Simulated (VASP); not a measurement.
# Na3HSe (Pm-3m) in VASP: a series of runs

The runs below take Na3HSe through single point, relaxation of cell and atoms, with PBEsol.

All numbers are computed with VASP 6.6.1; they aren't measurements. Logs are shortened: lines on timing, memory, paths and dates and some standing lists are left out, and cuts for length are marked.

## (1) The cell of the first run

Symmetry: Pm-3m, No. 221, cubic system. Conventional cell: a = 4.495 Å, b = 4.495 Å, c = 4.495 Å, α = 90.00°, β = 90.00°, γ = 90.00°. Within 3.0 Å of Na (site symmetry 4/mmm) lie 2 H at 2.25 Å. H (site symmetry m-3m) has 6 Na at 2.25 Å within 3.0 Å. Se (site symmetry m-3m) has 12 Na at 3.18 Å and 8 H at 3.89 Å within 4.2 Å.

## (2) Single point, PBEsol

File INCAR:

```
ALGO = Normal
EDIFF = 1E-6
ENCUT = 520
GGA = PS
ISIF = 2
ISMEAR = 0
LASPH = T
LCHARG = T
LELF = T
LREAL = F
LVHAR = T
LWAVE = F
NBANDS = 22
NELM = 60
PREC = Accurate
SIGMA = 0.02
```

File KPOINTS:

```
k-points
0
Gamma
  6 6 6
```

File POSCAR:

```
Na3HSe
1.0
    4.4951044487      0.0000000000      0.0000000000
    0.0000000000      4.4951044487      0.0000000000
    0.0000000000      0.0000000000      4.4951044487
Na H Se
3 1 1
Direct
    0.0000000000      0.5000000000      0.5000000000
    0.5000000000      0.0000000000      0.5000000000
    0.5000000000      0.5000000000      0.0000000000
    0.5000000000      0.5000000000      0.5000000000
    0.0000000000      0.0000000000      0.0000000000
```

Potentials or basis: VASP PAW PBE potentials, release 64 (Na_pv, H, Se).

On the command line:

```console
$ cat potpaw_PBE.64/Na_pv/POTCAR potpaw_PBE.64/H/POTCAR potpaw_PBE.64/Se/POTCAR > POTCAR
$ mpirun -np 1 vasp_std > vasp.out
```

OUTCAR:

```text
EDIFF = 1E-6
   ENCUT = 520
   GGA = PS
   ISIF = 2
   ISMEAR = 0
   LASPH = T
   LREAL = F
   NELM = 60
   PREC = Accurate

 ion  position               nearest neighbor table
   1  0.000  0.500  0.500-
   2  0.500  0.000  0.500-
   3  0.500  0.500  0.000-
   4  0.500  0.500  0.500-
   5  0.000  0.000  0.000-

  LATTYP: Found a simple cubic cell.
 ALAT       =     4.4951044487

  Lattice vectors:

 A1 = (   4.4951044487,   0.0000000000,   0.0000000000)
 A2 = (   0.0000000000,   4.4951044487,   0.0000000000)
 A3 = (   0.0000000000,   0.0000000000,   4.4951044487)

Analysis of symmetry for initial positions (statically):
=====================================================================
 Subroutine PRICEL returns:
 Original cell was already a primitive cell.

 Routine SETGRP: Setting up the symmetry group for a
 simple cubic supercell.

 Subroutine GETGRP returns: Found 48 space group operations
 (whereof 48 operations were pure point group operations)
 out of a pool of 48 trial point group operations.

The static configuration has the point symmetry O_h .

Analysis of symmetry for dynamics (positions and initial velocities):
=====================================================================
 Subroutine PRICEL returns:
 Original cell was already a primitive cell.

 Routine SETGRP: Setting up the symmetry group for a
 simple cubic supercell.

 Subroutine GETGRP returns: Found 48 space group operations
 (whereof 48 operations were pure point group operations)
 out of a pool of 48 trial point group operations.

The dynamic configuration has the point symmetry O_h .

 Subroutine INISYM returns: Found 48 space group operations
 (whereof 48 operations are pure point group operations),
 and found     1 'primitive' translations

----------------------------------------------------------------------------------------

                                     Primitive cell

  volume of cell :      90.8279

  direct lattice vectors                    reciprocal lattice vectors
     4.495104449  0.000000000  0.000000000     0.222464241  0.000000000  0.000000000
     0.000000000  4.495104449  0.000000000     0.000000000  0.222464241  0.000000000
     0.000000000  0.000000000  4.495104449     0.000000000  0.000000000  0.222464241

  length of vectors
     4.495104449  4.495104449  4.495104449     0.222464241  0.222464241  0.222464241

  position of ions in fractional coordinates (direct lattice)
     0.000000000  0.500000000  0.500000000
     0.500000000  0.000000000  0.500000000
     0.500000000  0.500000000  0.000000000
     0.500000000  0.500000000  0.500000000
     0.000000000  0.000000000  0.000000000

  ion indices of the primitive-cell ions
   primitive index   ion index
                 1           1
                 2           2
                 3           3
                 4           4
                 5           5

----------------------------------------------------------------------------------------

 KPOINTS: k-points

Automatic generation of k-mesh.
 Grid dimensions read from file:
 generate k-points for:    6    6    6

 Generating k-lattice:

  Cartesian coordinates                     Fractional coordinates (reciprocal lattice)
     0.037077374  0.000000000  0.000000000     0.166666667  0.000000000  0.000000000
     0.000000000  0.037077374  0.000000000     0.000000000  0.166666667  0.000000000
     0.000000000  0.000000000  0.037077374     0.000000000  0.000000000  0.166666667

  Length of vectors
     0.037077374  0.037077374  0.037077374

  Shift w.r.t. Gamma in fractional coordinates (k-lattice)
     0.000000000  0.000000000  0.000000000

 Subroutine IBZKPT returns following result:
 ===========================================

 Found     20 irreducible k-points:

 Following reciprocal coordinates:
            Coordinates               Weight
  0.000000  0.000000  0.000000      1.000000
  0.166667  0.000000  0.000000      6.000000
  0.333333  0.000000  0.000000      6.000000
  0.500000  0.000000  0.000000      3.000000
  0.166667  0.166667  0.000000     12.000000
  0.333333  0.166667  0.000000     24.000000
[... 12 lines left out ...]
  0.500000  0.500000  0.333333      6.000000
  0.500000  0.500000  0.500000      1.000000
   k-points           NKPTS =     20   k-points in BZ     NKDIM =     20   number of bands    NBANDS=     22
   number of dos      NEDOS =    301   number of ions     NIONS =      5
   total plane-waves  NPLWV =  46656
   dimension x,y,z NGX =    36 NGY =   36 NGZ =   36
   dimension x,y,z NGXF=    72 NGYF=   72 NGZF=   72
   ions per type =               3   1   1
   NGX,Y,Z   is equivalent  to a cutoff of  13.31, 13.31, 13.31 a.u.
   NGXF,Y,Z  is equivalent  to a cutoff of  26.63, 26.63, 26.63 a.u.
 SYSTEM =  unknown system
   PREC   = accura    normal or accurate (medium, high low for compatibility)
   ISTART =      0    job   : 0-new  1-cont  2-samecut
   ICHARG =      2    charge: 1-file 2-atom 10-const
   ISPIN  =      1    spin polarized calculation?
   LNONCOLLINEAR =      F non collinear calculations
   LSORBIT =      F    spin-orbit coupling
   LASPH  =      T    aspherical Exc in radial PAW
   ENCUT  =  520.0 eV  38.22 Ry    6.18 a.u.   8.36  8.36  8.36*2*pi/ulx,y,z
   NELM   =     60;   NELMIN=  2; NELMDL= -5     # of ELM steps
   EDIFF  = 0.1E-05   stopping-criterion for ELM
   LREAL  =      F    real-space projection
   EDIFFG = 0.1E-04   stopping-criterion for IOM
   NSW    =      0    number of steps for IOM
   IBRION =     -1    ionic relax: 0-MD 1-quasi-New 2-CG
   NFREE  =      0    steps in history (QN), initial steepest desc. (CG)
   ISIF   =      2    stress and relaxation
   ISYM   =      2    0-nonsym 1-usesym 2-fastsym
   POTIM  = 0.5000    time-step for ionic-motion
   TEBEG  =    0.0;   TEEND  =   0.0 temperature during run
   PSTRESS=    0.0 pullay stress
   NELECT =      28.0000    total number of electrons
   NUPDOWN=      -1.0000    fix difference up-down
   EMIN   =  10.00;   EMAX   =-10.00  energy-range for DOS
   EFERMI =   0.00;   METHOD = LEGACY
   ISMEAR =     0;   SIGMA  =   0.02  broadening in eV -4-tet -1-fermi 0-gaus
   EFERMI_NEDOS =   21; number of points for ismear=-14 and -15
   IALGO  =     38    algorithm
   IMIX   =      4    mixing-type and parameters
     AMIX     =   0.40;   BMIX     =  1.00
     AMIX_MAG =   1.60;   BMIX_MAG =  1.00
  volume/ion in A,a.u.               =      18.17       122.59
  Fermi-wavevector in a.u.,A,eV,Ry     =   1.105913  2.089873 16.640525  1.223044
  Thomas-Fermi vector in A             =   2.242407
   LORBIT       =      0    0 simple, 1 ext, 2 COOP (PROOUT), +10 PAW based schemes
   GGA     = PS    functional components
   LHFCALC =     F    Hartree Fock is set to
   AEXX    =    0.0000 exact exchange contribution
   IVDW    =     0    specifies the selected vdW correction
   LEPSILON=     F    determine dielectric tensor
   LRPA    =     F    only Hartree local field effects (RPA)
 non-spin polarized calculation
 Gauss-broadening in eV      SIGMA  =   0.02
  energy-cutoff  :      520.00
  volume of cell :       90.83
 maximum number of plane-waves:      2469
 NGX is ok and might be reduce to    36

 number of electron      27.9999955 magnetization

 Free energy of the ion-electron system (eV)
  ---------------------------------------------------
  ext. energy  EPLUGINS =         0.00000000
  ---------------------------------------------------
  free energy    TOTEN  =       -14.76526801 eV

  energy without entropy =      -14.76526801  energy(sigma->0) =      -14.76526801

 E-fermi :   0.8399     XC(G=0):  -8.5540

 val. band max:        0.6917360113   @ k =   0.5000   0.5000   0.0000
 cond. band min:       3.5069218812   @ k =   0.5000   0.0000   0.0000
 fundamental gap:      2.8151858699
 Fermi energy:         0.8399073535

 k-point     1 :       0.0000    0.0000    0.0000
  band No.  band energies     occupation
      1     -22.0776      2.00000
      2     -22.0776      2.00000
      3     -22.0776      2.00000
      4     -22.0020      2.00000
      5     -22.0020      2.00000
      6     -22.0020      2.00000
[... 14 lines left out ...]
     21      10.0488      0.00000
     22      10.0488      0.00000

 k-point     2 :       0.1667    0.0000    0.0000
  band No.  band energies     occupation
      1     -22.0729      2.00000
      2     -22.0729      2.00000
      3     -22.0712      2.00000
      4     -22.0035      2.00000
      5     -22.0035      2.00000
      6     -22.0026      2.00000
[... 14 lines left out ...]
     21      10.2388      0.00000
     22      10.3142      0.00000

 k-point     3 :       0.3333    0.0000    0.0000
  band No.  band energies     occupation
      1     -22.0616      2.00000
      2     -22.0616      2.00000
      3     -22.0528      2.00000
      4     -22.0086      2.00000
      5     -22.0086      2.00000
      6     -22.0038      2.00000
[... 14 lines left out ...]
     21      10.7399      0.00000
     22      10.7472      0.00000

 k-point     4 :       0.5000    0.0000    0.0000
  band No.  band energies     occupation
      1     -22.0542      2.00000
      2     -22.0542      2.00000
      3     -22.0296      2.00000
      4     -22.0195      2.00000
      5     -22.0130      2.00000
      6     -22.0130      2.00000
[... 14 lines left out ...]
     21      10.9941      0.00000
     22      10.9941      0.00000

 k-point     5 :       0.1667    0.1667    0.0000
  band No.  band energies     occupation
      1     -22.0772      2.00000
      2     -22.0681      2.00000
      3     -22.0578      2.00000
      4     -22.0120      2.00000
      5     -22.0046      2.00000
      6     -21.9968      2.00000
[... 317 lines left out ...]
 k-point    18 :       0.5000    0.3333    0.3333
  band No.  band energies     occupation
      1     -22.1135      2.00000
      2     -22.0623      2.00000
      3     -22.0587      2.00000
      4     -22.0531      2.00000
      5     -21.9857      2.00000
      6     -21.9719      2.00000
[... 14 lines left out ...]
     21      10.9364      0.00000
     22      13.1419      0.00000

 k-point    19 :       0.5000    0.5000    0.3333
  band No.  band energies     occupation
      1     -22.1222      2.00000
      2     -22.0678      2.00000
      3     -22.0601      2.00000
      4     -22.0601      2.00000
      5     -21.9705      2.00000
      6     -21.9705      2.00000
[... 14 lines left out ...]
     21      11.1379      0.00000
     22      12.7729      0.00000

 k-point    20 :       0.5000    0.5000    0.5000
  band No.  band energies     occupation
      1     -22.1326      2.00000
      2     -22.0674      2.00000
      3     -22.0674      2.00000
      4     -22.0674      2.00000
      5     -21.9638      2.00000
      6     -21.9638      2.00000
[... 14 lines left out ...]
     21      12.1459      0.00000
     22      12.2990      0.00000

------------------------ aborting loop because EDIFF is reached ----------------------------------------

  FORCE on cell =-STRESS in cart. coord.  units (eV):
  Direction    XX          YY          ZZ          XY          YZ          ZX
  --------------------------------------------------------------------------------------
  -------------------------------------------------------------------------------------
  Total        0.0390755      0.0390755      0.0390755      0.0000000      0.0000000      0.0000000
  in kB        0.6892806      0.6892806      0.6892806      0.0000000      0.0000000      0.0000000
  external PRESSURE =       0.6892806 kB  Pullay stress =       0.0000000 kB

 VOLUME and BASIS-vectors are now :
 -----------------------------------------------------------------------------
  energy-cutoff  :      520.00
  volume of cell :       90.83
      direct lattice vectors                 reciprocal lattice vectors
     4.495104449  0.000000000  0.000000000     0.222464241  0.000000000  0.000000000
     0.000000000  4.495104449  0.000000000     0.000000000  0.222464241  0.000000000
     0.000000000  0.000000000  4.495104449     0.000000000  0.000000000  0.222464241

 POSITION                                       TOTAL-FORCE (eV/Angst)
 -----------------------------------------------------------------------------------
      0.00000      2.24755      2.24755         0.000000      0.000000      0.000000
      2.24755      0.00000      2.24755         0.000000      0.000000      0.000000
      2.24755      2.24755      0.00000         0.000000      0.000000      0.000000
      2.24755      2.24755      2.24755         0.000000      0.000000      0.000000
      0.00000      0.00000      0.00000         0.000000      0.000000      0.000000
 -----------------------------------------------------------------------------------
    total drift:                                0.000000      0.000000      0.000000

  FREE ENERGIE OF THE ION-ELECTRON SYSTEM (eV)
  ---------------------------------------------------
  free  energy   TOTEN  =       -14.7652680064 eV

  energy  without entropy=      -14.7652680064  energy(sigma->0) =      -14.76526801
```

It took 28 s on 1 thread of Intel Xeon Platinum 8259CL at 2.50GHz (Skylake/Cascade Lake), shared host; peak memory 0.22 GiB.

Results:

```
Free energy            : -14.7653 eV
Pressure               : 0.1 GPa
Band gap on the k mesh : 2.82 eV (least direct gap 2.96 eV)
```

Caveat: the PAW data sets were made with another functional, which shifts forces and pressure a little. A k mesh can miss the band edges.

(Continued in part 2 of 2.)
